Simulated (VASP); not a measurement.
# CuAu (P4/mmm) in VASP: a series of runs, part 2 of 2

VASP 6.6.1. The steps go on from the part before.

## 3. Single point, PBEsol (strain +0.0300 x Voigt [1, 1, 0, 0, 0, 0])

File INCAR:

```
SYSTEM = CuAu
ALGO = Fast ; EDIFF = 1E-7
ENCUT = 520 ; GGA = PS
ISIF = 2 ; ISMEAR = 0
LASPH = .True. ; LCHARG = .False.
LREAL = .False. ; LWAVE = .False.
NBANDS = 18 ; NELM = 80
PREC = Accurate ; SIGMA = 0.15
```

File KPOINTS:

```
k-points
0
Gamma
  18 18 14
  0 0 0
```

File POSCAR:

```
CuAu
1.0
    2.8840000000      0.0000000000      0.0000000000
    0.0000000000      2.8840000000      0.0000000000
    0.0000000000      0.0000000000      3.6700000000
Cu Au
1 1
Direct
    0.5000000000      0.5000000000      0.5000000000
    0.0000000000      0.0000000000      0.0000000000
```

Potentials or basis: VASP PAW PBE potentials, release 64 (Cu, Au).

The run is started by

```sh
> cat potpaw_PBE.64/Cu/POTCAR potpaw_PBE.64/Au/POTCAR > POTCAR
> mpirun -np 1 vasp_std > vasp.out
```

OUTCAR:

```text
SYSTEM = CuAu
   EDIFF = 1E-7
   ENCUT = 520
   GGA = PS
   ISIF = 2
   ISMEAR = 0
   LASPH = .True.
   LREAL = .False.
   NELM = 80
   PREC = Accurate

 ion  position               nearest neighbor table
   1  0.500  0.500  0.500-   2 2.74   2 2.74   2 2.74   2 2.74   2 2.74   2 2.74   2 2.74   2 2.74

   2  0.000  0.000  0.000-   1 2.74   1 2.74   1 2.74   1 2.74   1 2.74   1 2.74   1 2.74   1 2.74

  LATTYP: Found a simple tetragonal cell.
 ALAT       =     2.8840000000
 C/A-ratio  =     1.2725381415

  Lattice vectors:

[... 694 lines left out ...]

  FORCE on cell =-STRESS in cart. coord.  units (eV):
  Direction    XX          YY          ZZ          XY          YZ          ZX
  --------------------------------------------------------------------------------------
  -------------------------------------------------------------------------------------
  Total       -1.9172462     -1.9172462     -1.8570271      0.0000000     -0.0000000      0.0000000
  in kB     -100.6310245   -100.6310245    -97.4702868      0.0000000     -0.0000000      0.0000000
  external PRESSURE =     -99.5774452 kB  Pullay stress =       0.0000000 kB

 VOLUME and BASIS-vectors are now :
 -----------------------------------------------------------------------------
  energy-cutoff  :      520.00
  volume of cell :       30.53
      direct lattice vectors                 reciprocal lattice vectors
     2.884000000  0.000000000  0.000000000     0.346740638  0.000000000  0.000000000
     0.000000000  2.884000000  0.000000000     0.000000000  0.346740638  0.000000000
     0.000000000  0.000000000  3.670000000     0.000000000  0.000000000  0.272479564

 POSITION                                       TOTAL-FORCE (eV/Angst)
 -----------------------------------------------------------------------------------
      1.44200      1.44200      1.83500         0.000000      0.000000      0.000000
      0.00000      0.00000      0.00000         0.000000      0.000000      0.000000
 -----------------------------------------------------------------------------------
    total drift:                                0.000000      0.000000     -0.000000

  FREE ENERGIE OF THE ION-ELECTRON SYSTEM (eV)
  ---------------------------------------------------
  free  energy   TOTEN  =        -8.2921288928 eV

  energy  without entropy=       -8.2852981489  energy(sigma->0) =       -8.28871352
```

OSZICAR:

```text
N       E                     dE             d eps       ncg     rms          rms(c)
DAV:   1     0.127415140923E+03    0.12742E+03   -0.10910E+04 17064   0.169E+03
DAV:   2    -0.417079785604E+01   -0.13159E+03   -0.12304E+03 16012   0.292E+02
[... 11 lines left out ...]
RMM:  14    -0.829213088030E+01   -0.85239E-06   -0.16181E-04 20524   0.108E-01    0.220E-02
RMM:  15    -0.829212792650E+01    0.29538E-05   -0.24183E-05 21800   0.673E-02    0.491E-03
RMM:  16    -0.829212881746E+01   -0.89096E-06   -0.85166E-06 20869   0.207E-02    0.775E-03
RMM:  17    -0.829212884982E+01   -0.32366E-07   -0.12556E-06 17734   0.105E-02    0.237E-03
RMM:  18    -0.829212896031E+01   -0.11048E-06   -0.49488E-07 14479   0.612E-03    0.546E-03
RMM:  19    -0.829212889281E+01    0.67499E-07   -0.81968E-08  9571   0.340E-03
   1 F= -.82921289E+01 E0= -.82887135E+01  d E =-.683074E-02
```

stdout:

```text
POSCAR found type information on POSCAR CuAu
 POSCAR found :  2 types and       2 ions
 scaLAPACK will be used
 -----------------------------------------------------------------------------
|                                                                             |
|                                                                             |
|     You enforced a specific xc type in the INCAR file but a different       |
|     I HOPE YOU KNOW WHAT YOU ARE DOING!                                     |
|                                                                             |
 -----------------------------------------------------------------------------

 LDA part: xc-table for (Slater+PW92), standard interpolation
 POSCAR, INCAR and KPOINTS ok, starting setup
 FFT: planning ... GRIDC
 FFT: planning ... GRID_SOFT
 FFT: planning ... GRID
 WAVECAR not read
 entering main loop
WARNING in EDDRMM: call to ZHEGV failed, returncode =   6  3     18
WARNING in EDDRMM: call to ZHEGV failed, returncode =   6  3     17
WARNING in EDDRMM: call to ZHEGV failed, returncode =   8  4     17
WARNING in EDDRMM: call to ZHEGV failed, returncode =   8  4     16
WARNING in EDDRMM: call to ZHEGV failed, returncode =   6  3     17
WARNING in EDDRMM: call to ZHEGV failed, returncode =   8  4     18
WARNING in EDDRMM: call to ZHEGV failed, returncode =   6  3     18
WARNING in EDDRMM: call to ZHEGV failed, returncode =   6  3     17
WARNING in EDDRMM: call to ZHEGV failed, returncode =   8  4     17
 num prob RMM:  19    -0.829212889281E+01    0.67499E-07   -0.81968E-08  9571   0.340E-03
```

It took 4.2 min on 1 thread of AMD EPYC 9R14 (Zen 4), shared host; peak memory 0.31 GiB.

What came out:

- Free energy: -8.2921 eV
- Pressure: -10.0 GPa
- Band gap on the k mesh: zero (bands 11 and 12 overlap by 6.92 eV)

Caveat: the cell differs from its parent crystal (strain +0.0300 x Voigt [1, 1, 0, 0, 0, 0]); the cell stands under tension; the PAW data sets were made with another functional, which shifts forces and pressure a little; spin-orbit coupling is left out, which moves the levels of the heavy elements.

## 4. Single point, PBEsol (strain +0.0350 x Voigt [1, 1, 0, 0, 0, 0])

File INCAR:

```
ALGO = Fast
EDIFF = 1E-6
ENCUT = 520
GGA = PS
ISIF = 2
ISMEAR = 0
LASPH = T
LCHARG = F
LREAL = F
LWAVE = F
NBANDS = 18
NELM = 100
PREC = Accurate
SIGMA = 0.15
```

File KPOINTS:

```
k-points
0
Gamma
  18 18 14
```

File POSCAR:

```
CuAu
1.0
    2.8980000000      0.0000000000      0.0000000000
    0.0000000000      2.8980000000      0.0000000000
    0.0000000000      0.0000000000      3.6700000000
Cu Au
1 1
Direct
    0.5000000000      0.5000000000      0.5000000000
    0.0000000000      0.0000000000      0.0000000000
```

The run is started by

```sh
> cat potpaw_PBE.64/Cu/POTCAR potpaw_PBE.64/Au/POTCAR > POTCAR
> mpirun -np 1 vasp_std > vasp.out
```

It took 3.5 min on 1 thread of AMD EPYC 9R14 (Zen 4), shared host; peak memory 0.32 GiB.

The run converged. Its results:

```
Free energy            : -8.2726 eV
Pressure               : -11.2 GPa
Band gap on the k mesh : zero (bands 11 and 12 overlap by 6.85 eV)
```

Stress tensor (GPa, compression positive):
```
-11.38   0.00   0.00
  0.00 -11.38   0.00
  0.00   0.00 -10.93
```

Levels at points of the mesh, in eV from the Fermi level:
| k point | band 9 | band 10 | band 11 | band 12 | band 13 | band 14 |
| --- | --- | --- | --- | --- | --- | --- |
| (0.00, 0.00, 0.00) | -1.62 | -1.43 | -1.43 | 2.60 | 8.09 | 9.32 |
| (0.50, 0.00, 0.00) | -2.28 | -2.09 | -0.92 | -0.42 | 9.52 | 9.56 |
| (0.50, 0.50, 0.00) | -1.31 | -1.31 | 0.56 | 0.56 | 4.41 | 6.18 |
| (0.00, 0.00, 0.50) | -2.22 | -2.22 | -2.12 | -1.91 | 13.85 | 13.90 |
| (0.50, 0.00, 0.50) | -1.50 | -1.47 | -0.86 | -0.85 | 2.34 | 4.13 |
| (0.50, 0.50, 0.50) | -1.77 | -1.60 | 4.94 | 5.30 | 5.30 | 5.38 |

Caveat: the cell differs from its parent crystal (strain +0.0350 x Voigt [1, 1, 0, 0, 0, 0]); the cell stands under tension; the PAW data sets were made with another functional, which shifts forces and pressure a little; spin-orbit coupling is left out, which moves the levels of the heavy elements.

## 5. Single point, PBEsol (strain +0.0400 x Voigt [1, 1, 0, 0, 0, 0])

File INCAR:

```
SYSTEM = CuAu
PREC = Accurate
ENCUT = 520
EDIFF = 1E-6
ISMEAR = 0
SIGMA = 0.15
LREAL = .FALSE.
LASPH = .TRUE.
NELM = 80
ALGO = Fast
ISIF = 2
LWAVE = .FALSE.
LCHARG = .FALSE.
GGA = PS
NBANDS = 18
```

File KPOINTS:

```
regular mesh
0
G
  18 18 14
  0 0 0
```

File POSCAR:

```
CuAu
1.0
    2.9120000000      0.0000000000      0.0000000000
    0.0000000000      2.9120000000      0.0000000000
    0.0000000000      0.0000000000      3.6700000000
Cu Au
1 1
Direct
    0.5000000000      0.5000000000      0.5000000000
    0.0000000000      0.0000000000      0.0000000000
```

The run is started by

```sh
> cat potpaw_PBE.64/Cu/POTCAR potpaw_PBE.64/Au/POTCAR > POTCAR
> mpirun -np 1 vasp_std > vasp.out
```

It took 3.5 min on 1 thread of AMD EPYC 9R14 (Zen 4), shared host; peak memory 0.32 GiB.

Results (log left out):

| Item | Value |
| --- | --- |
| Free energy | -8.2510 eV |
| Pressure | -12.3 GPa |
| Band gap on the k mesh | zero (bands 11 and 12 overlap by 6.78 eV) |

Stress tensor (GPa, compression positive):
```
-12.45   0.00   0.00
  0.00 -12.45   0.00
  0.00   0.00 -11.89
```

Levels at points of the mesh, in eV from the Fermi level:
| k point | band 9 | band 10 | band 11 | band 12 | band 13 | band 14 |
| --- | --- | --- | --- | --- | --- | --- |
| (0.00, 0.00, 0.00) | -1.61 | -1.42 | -1.42 | 2.68 | 8.09 | 9.23 |
| (0.50, 0.00, 0.00) | -2.26 | -2.07 | -0.93 | -0.46 | 9.52 | 9.58 |
| (0.50, 0.50, 0.00) | -1.30 | -1.30 | 0.56 | 0.56 | 4.31 | 6.08 |
| (0.00, 0.00, 0.50) | -2.20 | -2.20 | -2.09 | -1.89 | 13.78 | 13.80 |
| (0.50, 0.00, 0.50) | -1.49 | -1.45 | -0.82 | -0.81 | 2.29 | 4.09 |
| (0.50, 0.50, 0.50) | -1.79 | -1.59 | 4.88 | 5.27 | 5.28 | 5.28 |

Caveat: the cell differs from its parent crystal (strain +0.0400 x Voigt [1, 1, 0, 0, 0, 0]); the cell stands under tension; the PAW data sets were made with another functional, which shifts forces and pressure a little; spin-orbit coupling is left out, which moves the levels of the heavy elements.

## 6. Overview

```csv
cell,further INCAR settings,gap on the mesh (eV),pressure (GPa)
"a = 2.856, b = 2.856, c = 3.670 Å, 2 atoms",ALGO = Fast; EDIFF = 1e-07; NBANDS = 18,none,-7.5
"a = 2.884, b = 2.884, c = 3.670 Å, 2 atoms",ALGO = Fast; EDIFF = 1e-07; NBANDS = 18,none,-10.0
"a = 2.898, b = 2.898, c = 3.670 Å, 2 atoms",ALGO = Fast; EDIFF = 1e-06; NBANDS = 18,none,-11.2
"a = 2.912, b = 2.912, c = 3.670 Å, 2 atoms",ALGO = Fast; EDIFF = 1e-06; NBANDS = 18,none,-12.3
```

Alike in all rows: task single point; level PBEsol; potentials or basis VASP PAW PBE potentials, release 64 (Cu, Au); no spin polarisation; k mesh 18 × 18 × 14; cutoff (eV) 520; smearing gaussian 0.15 eV.

Caveats: the cell stands under tension; the PAW data sets were made with another functional, which shifts forces and pressure a little; spin-orbit coupling is left out, which moves the levels of the heavy elements.

Total energies depend on the potentials used, so only differences within one code and one set of settings carry meaning.
